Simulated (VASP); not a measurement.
A run of VASP 6.6.1:

Contents of INCAR:

```
PREC = Accurate ; ENCUT = 520
EDIFF = 1E-6 ; ISMEAR = -1
SIGMA = 0.01 ; LREAL = F
LASPH = T ; NELM = 120
ALGO = Normal ; ISIF = 2
LWAVE = F ; LCHARG = F
GGA = PE ; NBANDS = 99
GGA_COMPAT = F
```

File KPOINTS:

```
Automatic mesh
0
Gamma
  1 1 1
  0.25 0.25 0.25
```

File POSCAR:

```
Hf7SiO15
1.0
   -0.8929106200      5.2124939800      5.2775973300
    4.2687115500      0.0000000000      5.2725637200
    5.1616221700      5.2124939800     -0.0050336100
Hf Si O
7 1 15
Direct
    0.4328438703      0.2767144301      0.0222741613
    0.9449055174      0.7643250132      0.5129858545
    0.0086350205      0.7850529467      0.9442220992
    0.5084882055      0.2932653506      0.4359184488
    0.0659540764      0.2137276293      0.4914171188
    0.5405570405      0.7434884328      1.0003815258
    0.9775564883      0.2299669625      0.0522440295
    0.5597371493      0.6469466063      0.5390742876
    0.1118984807      0.8537078154      0.6162531516
    0.6380417155      0.3502904713      0.1144475949
    0.0839194889      0.4231773704      0.1297122207
    0.8160133301      0.5249573118      0.5269873576
    0.3397180546      0.6545254368      0.9490544650
    0.8489354006      0.1553699722      0.4063251379
    0.3824815439      0.1340659303      0.3488023702
    0.8665040283      0.6022440622      0.8551593510
    0.2982947934      0.0490596436      0.0355415634
    0.0442241864      0.1328110948      0.8001033116
    0.5441438154      0.6350387912      0.3133812037
    0.1973216275      0.4848259988      0.4728349258
    0.6894789638      0.9817612837      0.9558278764
    0.4799998492      0.4086395375      0.6865693638
    0.9472612647      0.8904021000      0.1981342068
```

Potentials or basis: VASP PAW PBE potentials, release 64 (Hf_pv, Si, O).

The run is started by

```console
$ cat potpaw_PBE.64/Hf_pv/POTCAR potpaw_PBE.64/Si/POTCAR potpaw_PBE.64/O/POTCAR > POTCAR
$ mpirun -np 1 vasp_std > vasp.out
```

Hardware: 1 thread of Intel Xeon 8481C (shared host).

Q: Estimate the wall time of this run.

A: Run time: 120 s on 1 thread of Intel Xeon 8481C (shared host), peak memory 0.42 GiB. Counts: scf iterations 17, k points 2.
